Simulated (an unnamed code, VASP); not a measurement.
## One calculation of Pt, two programs

```
CELL_PARAMETERS angstrom
2.72519 -0.10901 0.00000
-1.45700 2.41459 0.00000
0.00000 0.00000 4.70692
ATOMIC_POSITIONS crystal
Pt 0.66667 0.33333 0.75000
Pt 0.33333 0.66667 0.25000
```

Change from the starting cell: engineering shear strain xy -0.0800, normal strain along z +0.0000.

Alike in both runs: task single point; functional PBEsol; k mesh 18 × 18 × 10; occupations gaussian, width 0.15 eV; no spin polarisation.

|  | VASP | unnamed code |
| --- | --- | --- |
| version | VASP 6.6.1 | unnamed code |
| potentials or method | VASP PAW PBE potentials, release 64 (Pt) | scalar-relativistic, plane waves, PAW |
| plane-wave cutoff (eV) | 520 | 420 |
| valence electrons in the cell | 20 | 36 |

|  | VASP | unnamed code | unnamed code less VASP |
| --- | --- | --- | --- |
| gap on the k mesh at the Fermi level (eV) | none | none | - |
| pressure (GPa) | 1.7 | 2.1 | +0.39 |
| traceless stress, the component that is largest in VASP (GPa) | 9.72 | 9.78 | +0.056 |
| rms of the force components (eV/Å) | 0.032 | 0.032 | 0.0000 |

VASP's potentials were made for PBE, not for PBEsol. Atom by atom the forces differ by 0.000 eV/Å (rms over components). A gap of «none» marks a metal or a gap that the smearing closes. The functional is the same, so the differences come from potentials, cutoffs and numerics. VASP's potentials hold 20 valence electrons a cell and the unnamed code's 36, so a difference there can come from the potentials and not from the codes.

Neither program's run includes spin-orbit coupling.

Time and hardware:

|  | VASP | unnamed code |
| --- | --- | --- |
| wall time | not given | 44 s |
| run on | 1 core | 1 thread |
| processor | Intel Xeon 6975P-C (Granite Rapids) | Arm Neoverse N1 |
| launch command | `mpirun -np 1 vasp_std > vasp.out` | `dft run input.yaml --threads 1 --pin off --max-ram 2048MiB --backend cpu --events-out ev --progress --plain --runs-dir out` |

Each run was timed once on a host shared with other jobs, which can slow it. A time includes anything else that the run computed. The unnamed code was a development build.
